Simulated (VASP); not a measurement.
# GaSb (P1) in VASP: further runs

The runs below take GaSb through single point, with PBEsol.

Everything below comes from runs of VASP 6.6.1. Logs are shortened: lines on timing, memory, paths and dates and some standing lists are left out, and cuts for length are marked.

### Step 1. The cell of the first run

The typed cell holds 2 atoms: a = 4.342 Å, b = 4.338 Å, c = 4.317 Å, α = 59.20°, β = 59.94°, γ = 60.02°.

### Step 2. Single point, PBEsol

INCAR

```
ALGO     = Normal         # electronic algorithm
EDIFF    = 1E-7           # SCF threshold, eV
ENCUT    = 520            # plane-wave cutoff, eV
GGA      = PS             # functional
ISIF     = 2              # what is computed and relaxed
ISMEAR   = 0              # smearing method
LASPH    = True           # aspherical terms in the spheres
LCHARG   = False          # write CHGCAR
LREAL    = False          # projectors in reciprocal space
LWAVE    = False          # write WAVECAR
NBANDS   = 16             # bands
NELM     = 80             # most SCF steps
PREC     = Accurate       # precision mode
SIGMA    = 0.02           # smearing width, eV
```

KPOINTS

```
k-points
0
Gamma
  3 3 3
```

POSCAR

```
GaSb
1.0
   -0.0043400000      3.0685300000      3.0725500000
    3.0814400000      0.0152100000      3.0530000000
    3.0687600000      3.0363000000      0.0278900000
Ga Sb
1 1
Direct
    1.0009772811      0.0045909618      0.9943218132
    0.2385500000      0.2593200000      0.2509600000
```

Potentials or basis: VASP PAW PBE potentials, release 64 (Ga_d, Sb).

The run is started by

```
> cat potpaw_PBE.64/Ga_d/POTCAR potpaw_PBE.64/Sb/POTCAR > POTCAR
> mpirun -np 1 vasp_std > vasp.out
```

OUTCAR:

```text
EDIFF = 1E-7
   ENCUT = 520
   GGA = PS
   ISIF = 2
   ISMEAR = 0
   LASPH = True
   LREAL = False
   NELM = 80
   PREC = Accurate

 ion  position               nearest neighbor table
   1  0.001  0.005  0.994-   2 2.60   2 2.62   2 2.66   2 2.71
   2  0.239  0.259  0.251-   1 2.60   1 2.62   1 2.66   1 2.71

  LATTYP: Found a triclinic cell.
 ALAT       =     4.3411039418
 B/A-ratio  =     1.4028294758
 C/A-ratio  =     2.2413917862
 COS(alpha) =     0.0003879626
 COS(beta)  =     0.6734435899
 COS(gamma) =     0.7053486803

  Lattice vectors:

 A1 = (  -3.0857800000,   3.0533200000,   0.0195500000)
 A2 = (  -0.0170200000,   6.0896200000,   0.0474400000)
 A3 = (  -9.2359800000,   0.0018100000,  -3.0613400000)

Analysis of symmetry for initial positions (statically):
=====================================================================
 Subroutine PRICEL returns:
 Original cell was already a primitive cell.

 Routine SETGRP: Setting up the symmetry group for a
 triclinic supercell.

 Subroutine GETGRP returns: Found  1 space group operations
 (whereof  1 operations were pure point group operations)
 out of a pool of  2 trial point group operations.

The static configuration has the point symmetry C_1 .

Analysis of symmetry for dynamics (positions and initial velocities):
=====================================================================
 Subroutine PRICEL returns:
 Original cell was already a primitive cell.

 Routine SETGRP: Setting up the symmetry group for a
 triclinic supercell.

 Subroutine GETGRP returns: Found  1 space group operations
 (whereof  1 operations were pure point group operations)
 out of a pool of  2 trial point group operations.

The dynamic configuration has the point symmetry C_1 .

 Subroutine INISYM returns: Found  1 space group operations
 (whereof  1 operations are pure point group operations),
 and found     1 'primitive' translations

----------------------------------------------------------------------------------------

                                     Primitive cell

  volume of cell :      57.1292

  direct lattice vectors                    reciprocal lattice vectors
    -0.004340000  3.068530000  3.072550000    -0.162253142  0.162490905  0.162955072
     3.081440000  0.015210000  3.053000000     0.161801579 -0.165047505  0.165060110
     3.068760000  3.036300000  0.027890000     0.163164915  0.165959278 -0.165511672

  length of vectors
     4.342402411  4.337777405  4.317080435     0.281573670  0.284016320  0.285586038

  position of ions in fractional coordinates (direct lattice)
     0.000977281  0.004590962  0.994321813
     0.238550000  0.259320000  0.250960000

  ion indices of the primitive-cell ions
   primitive index   ion index
                 1           1
                 2           2

----------------------------------------------------------------------------------------

 KPOINTS: k-points

Automatic generation of k-mesh.
 Grid dimensions read from file:
 generate k-points for:    3    3    3

 Generating k-lattice:

  Cartesian coordinates                     Fractional coordinates (reciprocal lattice)
    -0.054084381  0.054163635  0.054318357     0.333333333  0.000000000  0.000000000
     0.053933860 -0.055015835  0.055020037     0.000000000  0.333333333 -0.000000000
     0.054388305  0.055319759 -0.055170557    -0.000000000 -0.000000000  0.333333333

  Length of vectors
     0.093857890  0.094672107  0.095195346

  Shift w.r.t. Gamma in fractional coordinates (k-lattice)
     0.000000000  0.000000000  0.000000000

 Subroutine IBZKPT returns following result:
 ===========================================

 Found     14 irreducible k-points:

 Following reciprocal coordinates:
            Coordinates               Weight
  0.000000  0.000000  0.000000      1.000000
  0.333333  0.000000 -0.000000      2.000000
  0.000000  0.333333  0.000000      2.000000
  0.333333  0.333333  0.000000      2.000000
 -0.333333  0.333333  0.000000      2.000000
  0.000000  0.000000  0.333333      2.000000
  0.333333 -0.000000  0.333333      2.000000
 -0.333333  0.000000  0.333333      2.000000
 -0.000000  0.333333  0.333333      2.000000
  0.333333  0.333333  0.333333      2.000000
 -0.333333  0.333333  0.333333      2.000000
  0.000000 -0.333333  0.333333      2.000000
  0.333333 -0.333333  0.333333      2.000000
 -0.333333 -0.333333  0.333333      2.000000
   k-points           NKPTS =     14   k-points in BZ     NKDIM =     14   number of bands    NBANDS=     16
   number of dos      NEDOS =    301   number of ions     NIONS =      2
   total plane-waves  NPLWV =  32768
   dimension x,y,z NGX =    32 NGY =   32 NGZ =   32
   dimension x,y,z NGXF=    64 NGYF=   64 NGZF=   64
   ions per type =               1   1
   NGX,Y,Z   is equivalent  to a cutoff of  12.25, 12.26, 12.32 a.u.
   NGXF,Y,Z  is equivalent  to a cutoff of  24.50, 24.53, 24.65 a.u.
 SYSTEM =  unknown system
   PREC   = accura    normal or accurate (medium, high low for compatibility)
   ISTART =      0    job   : 0-new  1-cont  2-samecut
   ICHARG =      2    charge: 1-file 2-atom 10-const
   ISPIN  =      1    spin polarized calculation?
   LNONCOLLINEAR =      F non collinear calculations
   LSORBIT =      F    spin-orbit coupling
   LASPH  =      T    aspherical Exc in radial PAW
   ENCUT  =  520.0 eV  38.22 Ry    6.18 a.u.   8.07  8.07  8.03*2*pi/ulx,y,z
   NELM   =     80;   NELMIN=  2; NELMDL= -5     # of ELM steps
   EDIFF  = 0.1E-06   stopping-criterion for ELM
   LREAL  =      F    real-space projection
   EDIFFG = 0.1E-05   stopping-criterion for IOM
   NSW    =      0    number of steps for IOM
   IBRION =     -1    ionic relax: 0-MD 1-quasi-New 2-CG
   NFREE  =      0    steps in history (QN), initial steepest desc. (CG)
   ISIF   =      2    stress and relaxation
   ISYM   =      2    0-nonsym 1-usesym 2-fastsym
   POTIM  = 0.5000    time-step for ionic-motion
   TEBEG  =    0.0;   TEEND  =   0.0 temperature during run
   PSTRESS=    0.0 pullay stress
   NELECT =      18.0000    total number of electrons
   NUPDOWN=      -1.0000    fix difference up-down
   EMIN   =  10.00;   EMAX   =-10.00  energy-range for DOS
   EFERMI =   0.00;   METHOD = LEGACY
   ISMEAR =     0;   SIGMA  =   0.02  broadening in eV -4-tet -1-fermi 0-gaus
   EFERMI_NEDOS =   21; number of points for ismear=-14 and -15
   IALGO  =     38    algorithm
   IMIX   =      4    mixing-type and parameters
     AMIX     =   0.40;   BMIX     =  1.00
     AMIX_MAG =   1.60;   BMIX_MAG =  1.00
  volume/ion in A,a.u.               =      28.56       192.76
  Fermi-wavevector in a.u.,A,eV,Ry     =   1.113985  2.105127 16.884333  1.240963
  Thomas-Fermi vector in A             =   2.250576
   LORBIT       =      0    0 simple, 1 ext, 2 COOP (PROOUT), +10 PAW based schemes
   GGA     = PS    functional components
   LHFCALC =     F    Hartree Fock is set to
   AEXX    =    0.0000 exact exchange contribution
   IVDW    =     0    specifies the selected vdW correction
   LEPSILON=     F    determine dielectric tensor
   LRPA    =     F    only Hartree local field effects (RPA)
 non-spin polarized calculation
 Gauss-broadening in eV      SIGMA  =   0.02
  energy-cutoff  :      520.00
  volume of cell :       57.13
 maximum number of plane-waves:      1549
   NGX = 17   NGY = 17   NGZ = 17

 number of electron      18.0000001 magnetization

 Free energy of the ion-electron system (eV)
  ---------------------------------------------------
  ext. energy  EPLUGINS =         0.00000000
  ---------------------------------------------------
  free energy    TOTEN  =        -7.52363924 eV

  energy without entropy =       -7.52363831  energy(sigma->0) =       -7.52363878

 E-fermi :   4.9182     XC(G=0):  -9.2100

 val. band max:        4.8660710597   @ k =   0.0000   0.0000   0.0000
 cond. band min:       4.9704041848   @ k =   0.0000   0.0000   0.0000
 fundamental gap:      0.1043331251
 Fermi energy:         4.9182376169

 k-point     1 :       0.0000    0.0000    0.0000
  band No.  band energies     occupation
      1     -10.1946      2.00000
      2     -10.1878      2.00000
      3     -10.1867      2.00000
      4     -10.1404      2.00000
      5     -10.1394      2.00000
      6      -6.6739      2.00000
[... 8 lines left out ...]
     15      13.3258      0.00000
     16      13.4944      0.00000

 k-point     2 :       0.3333    0.0000   -0.0000
  band No.  band energies     occupation
      1     -10.2155      2.00000
      2     -10.1786      2.00000
      3     -10.1776      2.00000
      4     -10.1419      2.00000
      5     -10.1411      2.00000
      6      -5.6751      2.00000
[... 8 lines left out ...]
     15      12.9062      0.00000
     16      13.0101      0.00000

 k-point     3 :       0.0000    0.3333    0.0000
  band No.  band energies     occupation
      1     -10.2091      2.00000
      2     -10.1845      2.00000
      3     -10.1800      2.00000
      4     -10.1416      2.00000
      5     -10.1372      2.00000
      6      -5.6119      2.00000
[... 8 lines left out ...]
     15      12.7885      0.00000
     16      12.9450      0.00000

 k-point     4 :       0.3333    0.3333    0.0000
  band No.  band energies     occupation
      1     -10.2247      2.00000
      2     -10.1732      2.00000
      3     -10.1695      2.00000
      4     -10.1490      2.00000
      5     -10.1358      2.00000
      6      -5.2185      2.00000
[... 8 lines left out ...]
     15      14.8144      0.00000
     16      15.3823      0.00000

 k-point     5 :      -0.3333    0.3333    0.0000
  band No.  band energies     occupation
      1     -10.2262      2.00000
      2     -10.1736      2.00000
      3     -10.1690      2.00000
      4     -10.1464      2.00000
      5     -10.1384      2.00000
      6      -4.4700      2.00000
[... 8 lines left out ...]
     15      12.8673      0.00000
     16      16.7169      0.00000

 k-point     6 :       0.0000    0.0000    0.3333
  band No.  band energies     occupation
      1     -10.2110      2.00000
      2     -10.1833      2.00000
      3     -10.1791      2.00000
      4     -10.1416      2.00000
      5     -10.1371      2.00000
      6      -5.5862      2.00000
[... 8 lines left out ...]
     15      12.7921      0.00000
     16      12.8797      0.00000

 k-point     7 :       0.3333   -0.0000    0.3333
  band No.  band energies     occupation
      1     -10.2245      2.00000
      2     -10.1746      2.00000
      3     -10.1684      2.00000
      4     -10.1491      2.00000
      5     -10.1357      2.00000
      6      -5.2149      2.00000
[... 8 lines left out ...]
     15      14.8010      0.00000
     16      15.3969      0.00000

 k-point     8 :      -0.3333    0.0000    0.3333
  band No.  band energies     occupation
      1     -10.2265      2.00000
      2     -10.1743      2.00000
      3     -10.1680      2.00000
      4     -10.1464      2.00000
      5     -10.1383      2.00000
      6      -4.4413      2.00000
[... 8 lines left out ...]
     15      12.8353      0.00000
     16      16.7260      0.00000

 k-point     9 :      -0.0000    0.3333    0.3333
  band No.  band energies     occupation
      1     -10.2251      2.00000
      2     -10.1718      2.00000
      3     -10.1695      2.00000
      4     -10.1477      2.00000
      5     -10.1372      2.00000
      6      -5.2414      2.00000
[... 8 lines left out ...]
     15      14.9030      0.00000
     16      15.2843      0.00000

 k-point    10 :       0.3333    0.3333    0.3333
  band No.  band energies     occupation
      1     -10.2078      2.00000
      2     -10.1853      2.00000
      3     -10.1802      2.00000
      4     -10.1405      2.00000
      5     -10.1388      2.00000
      6      -5.6460      2.00000
[... 8 lines left out ...]
     15      12.8512      0.00000
     16      12.9343      0.00000

 k-point    11 :      -0.3333    0.3333    0.3333
  band No.  band energies     occupation
      1     -10.2261      2.00000
      2     -10.1730      2.00000
      3     -10.1692      2.00000
      4     -10.1454      2.00000
      5     -10.1397      2.00000
      6      -4.5140      2.00000
[... 8 lines left out ...]
     15      12.9212      0.00000
     16      16.5446      0.00000

 k-point    12 :       0.0000   -0.3333    0.3333
  band No.  band energies     occupation
      1     -10.2250      2.00000
      2     -10.1740      2.00000
      3     -10.1708      2.00000
      4     -10.1429      2.00000
      5     -10.1395      2.00000
      6      -4.3719      2.00000
[... 8 lines left out ...]
     15      12.8676      0.00000
     16      16.7003      0.00000

 k-point    13 :       0.3333   -0.3333    0.3333
  band No.  band energies     occupation
      1     -10.2242      2.00000
      2     -10.1741      2.00000
      3     -10.1718      2.00000
      4     -10.1445      2.00000
      5     -10.1381      2.00000
      6      -4.4305      2.00000
[... 8 lines left out ...]
     15      12.8895      0.00000
     16      16.7805      0.00000

 k-point    14 :      -0.3333   -0.3333    0.3333
  band No.  band energies     occupation
      1     -10.2247      2.00000
      2     -10.1735      2.00000
      3     -10.1718      2.00000
      4     -10.1443      2.00000
      5     -10.1383      2.00000
      6      -4.4035      2.00000
[... 8 lines left out ...]
     15      12.8700      0.00000
     16      16.7400      0.00000

------------------------ aborting loop because EDIFF is reached ----------------------------------------

  FORCE on cell =-STRESS in cart. coord.  units (eV):
  Direction    XX          YY          ZZ          XY          YZ          ZX
  --------------------------------------------------------------------------------------
  -------------------------------------------------------------------------------------
  Total        0.8058495      0.9208978      0.8974630      0.2338471     -0.5424537      0.0168524
  in kB       22.5998739     25.8263795     25.1691552      6.5581903    -15.2129951      0.4726214
  external PRESSURE =      24.5318029 kB  Pullay stress =       0.0000000 kB

 VOLUME and BASIS-vectors are now :
 -----------------------------------------------------------------------------
  energy-cutoff  :      520.00
  volume of cell :       57.13
      direct lattice vectors                 reciprocal lattice vectors
    -0.004340000  3.068530000  3.072550000    -0.162253142  0.162490905  0.162955072
     3.081440000  0.015210000  3.053000000     0.161801579 -0.165047505  0.165060110
     3.068760000  3.036300000  0.027890000     0.163164915  0.165959278 -0.165511672

 POSITION                                       TOTAL-FORCE (eV/Angst)
 -----------------------------------------------------------------------------------
      3.06548      3.02213      0.04475         0.236224      0.028704     -0.098831
      1.56818      1.49793      1.53166        -0.236224     -0.028704      0.098831
 -----------------------------------------------------------------------------------
    total drift:                               -0.000145      0.000019     -0.000086

  FREE ENERGIE OF THE ION-ELECTRON SYSTEM (eV)
  ---------------------------------------------------
  free  energy   TOTEN  =        -7.5236392404 eV

  energy  without entropy=       -7.5236383126  energy(sigma->0) =       -7.52363878
```

Wall time 29 s (1 thread of Intel Xeon 6975P-C, shared host); peak memory 0.15 GiB.

What came out:

| Property | Result |
| --- | --- |
| Free energy | -7.5236 eV |
| Pressure | 2.5 GPa |
| Largest force | 0.258 eV/Å |
| Band gap on the k mesh | 0.10 eV, direct |

Forces in eV/Å, atoms in the order of the input:
```
Ga   0.236  0.029 -0.099
Sb  -0.236 -0.029  0.099
```

Caveat: the k points lie up to 0.60 Å⁻¹ apart; the PAW data sets were made with another functional, which shifts forces and pressure a little; spin-orbit coupling is left out, which moves the levels of the heavy elements.

(Continued in part 2 of 2.)
